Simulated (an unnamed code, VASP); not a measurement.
# Yb in VASP and in the unnamed code

INCAR

```
SYSTEM = Yb
PREC = Accurate ; ENCUT = 600
EDIFF = 1E-6 ; ISMEAR = -1
SIGMA = 0.1 ; LREAL = .False.
LASPH = .True. ; NELM = 80
ALGO = Normal ; ISIF = 3
LWAVE = .False. ; LCHARG = .False.
GGA = PE ; IBRION = 2
NSW = 80 ; EDIFFG = -0.01
```

KPOINTS

```
regular mesh
0
Gamma
  7 7 7
  0 0 0
```

Contents of POSCAR:

```
Yb
1.0
    0.0000000000      3.8197026988      3.8197026988
    3.8197026988      0.0000000000      3.8197026988
    3.8197026988      3.8197026988      0.0000000000
Yb
2
Direct
    0.1250000000      0.1250000000      0.1250000000
    0.8750000000      0.8750000000      0.8750000000
```

Input for the unnamed code:

```yaml
crystal:
  lattice:
    - [0.0, 3.8197026988, 3.8197026988]
    - [3.8197026988, 0.0, 3.8197026988]
    - [3.8197026988, 3.8197026988, 0.0]
  atoms:
    - { symbol: Yb, position: [0.125, 0.125, 0.125] }
    - { symbol: Yb, position: [0.875, 0.875, 0.875] }
hamiltonian:
  xc: pbe
  pseudopotentials:
    kind: paw
    paw:
      Yb: "pseudopotentials/Yb.paw"
basis:
  ecutwfc: 420
  fft_grid_basis: typed
kpoints:
  mp_grid: { grid: [7, 7, 7], shift: [0, 0, 0] }
magnetization:
  spin_polarized: false
scf:
  occupations: { method: fermi_dirac, width: 0.1 }
relax:
  max_steps: 60
  f_tol: 0.01
  cell: {}
```

Alike in both runs: task relaxation of cell and atoms; functional PBE; k mesh 7 × 7 × 7; occupations fermi-dirac, width 0.1 eV; no spin polarisation.

|  | VASP | unnamed code |
| --- | --- | --- |
| version | VASP 6.6.1 | unnamed code |
| potentials or method | VASP PAW PBE potentials, release 64 (Yb), cutoff 600 eV | plane waves (420 eV) with PAW, scalar-relativistic |
| valence electrons in the cell | 48 | 48 |

|  | VASP | unnamed code | unnamed code less VASP |
| --- | --- | --- | --- |
| relaxed volume (Å³/atom) | 76.16 | 80.72 | +4.555 |
| relaxed cell length with the largest relative difference (Å) | 5.995 | 6.112 | +0.1172 |

One of these differences is far larger than is usual between the two programs; its cause wasn't traced.

Neither program's run includes spin-orbit coupling. Noted on VASP's run: the volume moved by over 15 %.

How long it took:

- unnamed code: 55 s of wall time on 1 thread of an Intel Xeon Platinum 8259CL (Skylake/Cascade Lake), started by `dft run input.yaml --threads 1 --pin off --max-ram 3584MiB --backend cpu --events-out ev --progress --plain --runs-dir out`.

Each run was timed once on a shared host, so it is rough. The unnamed code's time covers its whole relaxation, of 7 steps. The unnamed code was a development build.
